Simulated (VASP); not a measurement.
Wanted: the native input for a VASP 6.6.1 run.

```yaml
Task: single point
Functional: PBEsol
Potentials_or_basis: VASP PAW PBE potentials, release 64 (Zn, Br, F)
Cutoff: 520 eV
k_mesh: 9 × 9 × 9
Occupations: gaussian, width 0.02 eV
Spin: no spin polarisation
Dipole_correction: no
Further_INCAR_settings: ALGO = Normal; EDIFF = 1e-06; NBANDS = 20
```

The structure of ZnBrF lies in POSCAR:

```
ZnBrF
1.0
    1.7337886869      1.0010033651      5.3253784568
   -1.7337886869      1.0010033651      5.3253784568
    0.0000000000     -2.0020067302      5.3253784568
Zn Br F
1 1 1
Direct
   -0.0142560707     -0.0142560707     -0.0142560707
    0.7485795717      0.7485795717      0.7485795717
    0.2656764991      0.2656764991      0.2656764991
```

One way to write it, as run:

INCAR

```
PREC = Accurate
ENCUT = 520
EDIFF = 1E-6
ISMEAR = 0
SIGMA = 0.02
LREAL = F
LASPH = T
NELM = 100
ALGO = Normal
ISIF = 2
LWAVE = F
LCHARG = T
GGA = PS
LELF = T
LVHAR = T
NBANDS = 20
```

KPOINTS

```
regular mesh
0
Gamma
  9 9 9
```

Potentials or basis: VASP PAW PBE potentials, release 64 (Zn, Br, F).

Command:

```bash
$ cat potpaw_PBE.64/Zn/POTCAR potpaw_PBE.64/Br/POTCAR potpaw_PBE.64/F/POTCAR > POTCAR
$ mpirun -np 1 vasp_std > vasp.out
```

Results of the run:

| Property | Result |
| --- | --- |
| Pressure | 0.2 GPa |
| Largest force | 0.032 eV/Å |
| Band gap on the k mesh | 1.63 eV |

Caveat: the PAW data sets were made with another functional, which shifts forces and pressure a little; an odd mesh through Γ misses points on the zone boundary, where band edges can lie.

Run time: 2.4 min on 1 thread of Intel(R) Xeon(R) Platinum 8559C (Emerald Rapids), with other jobs on the host, peak memory 0.31 GiB.
